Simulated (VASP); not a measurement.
# CdC2 (I4/mmm) in VASP: notebook

The runs below take CdC2 through single point, relaxation of cell and atoms, with LDA.

Everything below comes from runs of VASP 6.6.1. Logs are shortened: lines on timing, memory, paths and dates and some standing lists are left out, and cuts for length are marked.

**1. The cell of the first run**

It takes space group I4/mmm (No. 139, tetragonal). The conventional cell has a = 4.099 Å, b = 4.099 Å, c = 5.387 Å, α = 90.00°, β = 90.00°, γ = 90.00°. Within 2.7 Å of Cd (site symmetry 4/mmm) lie 2 C at 2.07 Å. Within 1.7 Å of C (site symmetry 4mm) lie 1 C at 1.24 Å.

**2. Single point, LDA**

File INCAR:

```
PREC = Accurate
ENCUT = 520
EDIFF = 1E-7
ISMEAR = 0
SIGMA = 0.01
LREAL = False
LASPH = True
NELM = 100
ALGO = Normal
ISIF = 2
LWAVE = False
LCHARG = False
GGA = CA
NBANDS = 17
```

File KPOINTS:

```
Automatic mesh
0
Gamma
  8 8 8
```

File POSCAR:

```
CdC2
1.0
   -2.0493738054      2.0493738054      2.6934398924
    2.0493738054     -2.0493738054      2.6934398924
    2.0493738054      2.0493738054     -2.6934398924
Cd C
1 2
Direct
    0.0000000000      0.0000000000      0.0000000000
    0.6148719646      0.6148719646      0.0000000000
    0.3851280354      0.3851280354      0.0000000000
```

Potentials or basis: VASP PAW LDA potentials, release 64 (Cd, C).

The run is started by

```sh
$ cat potpaw_LDA.64/Cd/POTCAR potpaw_LDA.64/C/POTCAR > POTCAR
$ mpirun -np 1 vasp_std > vasp.out
```

OUTCAR:

```text
PREC = Accurate
   ENCUT = 520
   EDIFF = 1E-7
   ISMEAR = 0
   LREAL = False
   LASPH = True
   NELM = 100
   ISIF = 2
   GGA = CA

 ion  position               nearest neighbor table
   1  0.000  0.000  0.000-   2 2.07   3 2.07
   2  0.615  0.615  0.000-   3 1.24   1 2.07
   3  0.385  0.385  0.000-   2 1.24   1 2.07

  LATTYP: Found a body centered tetragonal cell.
 ALAT       =     4.0987476108
 C/A-ratio  =     1.3142745776

  Lattice vectors:

 A1 = (  -2.0493738054,   2.0493738054,   2.6934398924)
 A2 = (   2.0493738054,  -2.0493738054,   2.6934398924)
 A3 = (   2.0493738054,   2.0493738054,  -2.6934398924)

Analysis of symmetry for initial positions (statically):
=====================================================================
 Subroutine PRICEL returns:
 Original cell was already a primitive cell.

 Routine SETGRP: Setting up the symmetry group for a
 body centered tetragonal supercell.

 Subroutine GETGRP returns: Found 16 space group operations
 (whereof 16 operations were pure point group operations)
 out of a pool of 16 trial point group operations.

The static configuration has the point symmetry D_4h.

Analysis of symmetry for dynamics (positions and initial velocities):
=====================================================================
 Subroutine PRICEL returns:
 Original cell was already a primitive cell.

 Routine SETGRP: Setting up the symmetry group for a
 body centered tetragonal supercell.

 Subroutine GETGRP returns: Found 16 space group operations
 (whereof 16 operations were pure point group operations)
 out of a pool of 16 trial point group operations.

The dynamic configuration has the point symmetry D_4h.

 Subroutine INISYM returns: Found 16 space group operations
 (whereof 16 operations are pure point group operations),
 and found     1 'primitive' translations

----------------------------------------------------------------------------------------

                                     Primitive cell

  volume of cell :      45.2491

  direct lattice vectors                    reciprocal lattice vectors
    -2.049373805  2.049373805  2.693439892     0.000000000  0.243976964  0.185636220
     2.049373805 -2.049373805  2.693439892     0.243976964  0.000000000  0.185636220
     2.049373805  2.049373805 -2.693439892     0.243976964  0.243976964  0.000000000

  length of vectors
     3.956574837  3.956574837  3.956574837     0.306570653  0.306570653  0.345035532

  position of ions in fractional coordinates (direct lattice)
     0.000000000  0.000000000  0.000000000
     0.614871965  0.614871965  0.000000000
     0.385128035  0.385128035  0.000000000

  ion indices of the primitive-cell ions
   primitive index   ion index
                 1           1
                 2           2
                 3           3

----------------------------------------------------------------------------------------

 KPOINTS: Automatic mesh

Automatic generation of k-mesh.
 Grid dimensions read from file:
 generate k-points for:    8    8    8

 Generating k-lattice:

  Cartesian coordinates                     Fractional coordinates (reciprocal lattice)
     0.000000000  0.030497121  0.023204527     0.125000000  0.000000000  0.000000000
     0.030497121  0.000000000  0.023204527     0.000000000  0.125000000  0.000000000
     0.030497121  0.030497121  0.000000000     0.000000000  0.000000000  0.125000000

  Length of vectors
     0.038321332  0.038321332  0.043129441

  Shift w.r.t. Gamma in fractional coordinates (k-lattice)
     0.000000000  0.000000000  0.000000000

 Subroutine IBZKPT returns following result:
 ===========================================

 Found     59 irreducible k-points:

 Following reciprocal coordinates:
            Coordinates               Weight
  0.000000  0.000000  0.000000      1.000000
  0.125000  0.000000  0.000000      8.000000
  0.250000  0.000000  0.000000      8.000000
  0.375000  0.000000  0.000000      8.000000
  0.500000  0.000000  0.000000      4.000000
  0.125000  0.125000  0.000000      8.000000
[... 16 lines left out ...]
  0.250000  0.125000  0.125000     16.000000
  0.375000  0.125000  0.125000      8.000000
 [... further k-points ...]
   k-points           NKPTS =     59   k-points in BZ     NKDIM =     59   number of bands    NBANDS=     17
   number of dos      NEDOS =    301   number of ions     NIONS =      3
   total plane-waves  NPLWV =  27000
   dimension x,y,z NGX =    30 NGY =   30 NGZ =   30
   dimension x,y,z NGXF=    60 NGYF=   60 NGZF=   60
   ions per type =               1   2
   NGX,Y,Z   is equivalent  to a cutoff of  12.61, 12.61, 12.61 a.u.
   NGXF,Y,Z  is equivalent  to a cutoff of  25.21, 25.21, 25.21 a.u.
 SYSTEM =  unknown system
   PREC   = accura    normal or accurate (medium, high low for compatibility)
   ISTART =      0    job   : 0-new  1-cont  2-samecut
   ICHARG =      2    charge: 1-file 2-atom 10-const
   ISPIN  =      1    spin polarized calculation?
   LNONCOLLINEAR =      F non collinear calculations
   LSORBIT =      F    spin-orbit coupling
   LASPH  =      T    aspherical Exc in radial PAW
   ENCUT  =  520.0 eV  38.22 Ry    6.18 a.u.   7.36  7.36  7.36*2*pi/ulx,y,z
   NELM   =    100;   NELMIN=  2; NELMDL= -5     # of ELM steps
   EDIFF  = 0.1E-06   stopping-criterion for ELM
   LREAL  =      F    real-space projection
   EDIFFG = 0.1E-05   stopping-criterion for IOM
   NSW    =      0    number of steps for IOM
   IBRION =     -1    ionic relax: 0-MD 1-quasi-New 2-CG
   NFREE  =      0    steps in history (QN), initial steepest desc. (CG)
   ISIF   =      2    stress and relaxation
   ISYM   =      2    0-nonsym 1-usesym 2-fastsym
   POTIM  = 0.5000    time-step for ionic-motion
   TEBEG  =    0.0;   TEEND  =   0.0 temperature during run
   PSTRESS=    0.0 pullay stress
   NELECT =      20.0000    total number of electrons
   NUPDOWN=      -1.0000    fix difference up-down
   EMIN   =  10.00;   EMAX   =-10.00  energy-range for DOS
   EFERMI =   0.00;   METHOD = LEGACY
   ISMEAR =     0;   SIGMA  =   0.01  broadening in eV -4-tet -1-fermi 0-gaus
   EFERMI_NEDOS =   21; number of points for ismear=-14 and -15
   IALGO  =     38    algorithm
   IMIX   =      4    mixing-type and parameters
     AMIX     =   0.40;   BMIX     =  1.00
     AMIX_MAG =   1.60;   BMIX_MAG =  1.00
  volume/ion in A,a.u.               =      15.08       101.79
  Fermi-wavevector in a.u.,A,eV,Ry     =   1.247044  2.356571 21.158659  1.555118
  Thomas-Fermi vector in A             =   2.381194
   LORBIT       =      0    0 simple, 1 ext, 2 COOP (PROOUT), +10 PAW based schemes
   GGA     = CA    functional components
   LHFCALC =     F    Hartree Fock is set to
   AEXX    =    0.0000 exact exchange contribution
   IVDW    =     0    specifies the selected vdW correction
   LEPSILON=     F    determine dielectric tensor
   LRPA    =     F    only Hartree local field effects (RPA)
 non-spin polarized calculation
 Gauss-broadening in eV      SIGMA  =   0.01
  energy-cutoff  :      520.00
  volume of cell :       45.25
 maximum number of plane-waves:      1231
 NGX is ok and might be reduce to    30
   NGX = 15   NGY = 15   NGZ = 15

 number of electron      19.9999995 magnetization

 Free energy of the ion-electron system (eV)
  ---------------------------------------------------
  ext. energy  EPLUGINS =         0.00000000
  ---------------------------------------------------
  free energy    TOTEN  =       -18.21928250 eV

  energy without entropy =      -18.21928250  energy(sigma->0) =      -18.21928250

 E-fermi :   0.8660     XC(G=0): -10.4370

 val. band max:        0.7369641727   @ k =  -0.2500   0.2500   0.2500
 cond. band min:       4.0142902483   @ k =   0.5000   0.0000   0.0000
 fundamental gap:      3.2773260756
 Fermi energy:         0.8659655000

 k-point     1 :       0.0000    0.0000    0.0000
  band No.  band energies     occupation
      1     -12.6060      2.00000
      2      -7.4200      2.00000
      3      -6.5580      2.00000
      4      -6.5580      2.00000
      5      -6.3246      2.00000
      6      -6.3163      2.00000
[... 9 lines left out ...]
     16      11.9862      0.00000
     17      12.5014      0.00000

 k-point     2 :       0.1250    0.0000    0.0000
  band No.  band energies     occupation
      1     -12.5312      2.00000
      2      -7.5064      2.00000
      3      -6.5626      2.00000
      4      -6.5482      2.00000
      5      -6.3350      2.00000
      6      -6.3138      2.00000
[... 9 lines left out ...]
     16      11.6667      0.00000
     17      13.4668      0.00000

 k-point     3 :       0.2500    0.0000    0.0000
  band No.  band energies     occupation
      1     -12.3390      2.00000
      2      -7.7252      2.00000
      3      -6.5852      2.00000
      4      -6.5653      2.00000
      5      -6.3155      2.00000
      6      -6.3008      2.00000
[... 9 lines left out ...]
     16      11.7907      0.00000
     17      14.1410      0.00000

 k-point     4 :       0.3750    0.0000    0.0000
  band No.  band energies     occupation
      1     -12.1259      2.00000
      2      -7.9609      2.00000
      3      -6.6352      2.00000
      4      -6.6196      2.00000
      5      -6.2752      2.00000
      6      -6.2534      2.00000
[... 9 lines left out ...]
     16      12.1482      0.00000
     17      14.7518      0.00000
[... 343 lines left out ...]
      1     -12.2505      2.00000
      2      -7.7080      2.00000
      3      -6.6127      2.00000
      4      -6.5563      2.00000
      5      -6.2681      2.00000
      6      -6.2644      2.00000
[... 9 lines left out ...]
     16      13.5955      0.00000
     17      14.3863      0.00000

 k-point    23 :       0.2500    0.1250    0.1250
  band No.  band energies     occupation
      1     -12.0900      2.00000
      2      -7.9343      2.00000
      3      -6.6136      2.00000
      4      -6.5878      2.00000
      5      -6.2416      2.00000
      6      -6.2126      2.00000
[... 9 lines left out ...]
     16      13.9844      0.00000
     17      15.0851      0.00000

 k-point    24 :       0.3750    0.1250    0.1250
  band No.  band energies     occupation
      1     -12.0196      2.00000
      2      -8.0287      2.00000
      3      -6.6100      2.00000
      4      -6.5982      2.00000
      5      -6.2296      2.00000
      6      -6.2004      2.00000
[... 9 lines left out ...]
     16      14.0226      0.00000
     17      15.4625      0.00000

 [... further k-points ...]
[... 5 lines left out ...]
  --------------------------------------------------------------------------------------
  -------------------------------------------------------------------------------------
  Total        0.0361457      0.0361457      0.7505865      0.0000000     -0.0000000      0.0000000
  in kB        1.2798448      1.2798448     26.5767401      0.0000000     -0.0000000      0.0000000
  external PRESSURE =       9.7121432 kB  Pullay stress =       0.0000000 kB

 VOLUME and BASIS-vectors are now :
 -----------------------------------------------------------------------------
  energy-cutoff  :      520.00
  volume of cell :       45.25
      direct lattice vectors                 reciprocal lattice vectors
    -2.049373805  2.049373805  2.693439892     0.000000000  0.243976964  0.185636220
     2.049373805 -2.049373805  2.693439892     0.243976964  0.000000000  0.185636220
     2.049373805  2.049373805 -2.693439892     0.243976964  0.243976964  0.000000000

 POSITION                                       TOTAL-FORCE (eV/Angst)
 -----------------------------------------------------------------------------------
      0.00000      0.00000      0.00000         0.000000      0.000000      0.000000
      0.00000      0.00000      3.31224         0.000000      0.000000     -0.051869
      0.00000      0.00000      2.07464        -0.000000     -0.000000      0.051869
 -----------------------------------------------------------------------------------
    total drift:                                0.000000      0.000000      0.000000

  FREE ENERGIE OF THE ION-ELECTRON SYSTEM (eV)
  ---------------------------------------------------
  free  energy   TOTEN  =       -18.2192825042 eV

  energy  without entropy=      -18.2192825042  energy(sigma->0) =      -18.21928250
```

It took 21 s on 1 thread of Intel Xeon 6975P-C (Granite Rapids), shared host; peak memory 0.17 GiB.

What came out:

| Property | Result |
| --- | --- |
| Free energy | -18.2193 eV |
| Pressure | 1.0 GPa |
| Largest force | 0.052 eV/Å |
| Band gap on the k mesh | 3.28 eV, indirect (least direct gap 3.85 eV) |

Forces in eV/Å, atoms in the order of the input:
```
Cd   0.000  0.000  0.000
C    0.000  0.000 -0.052
C    0.000  0.000  0.052
```

A k mesh can miss the band edges. LDA gaps usually lie below the measured ones, often by a third to a half.

(Continued in part 2 of 2.)
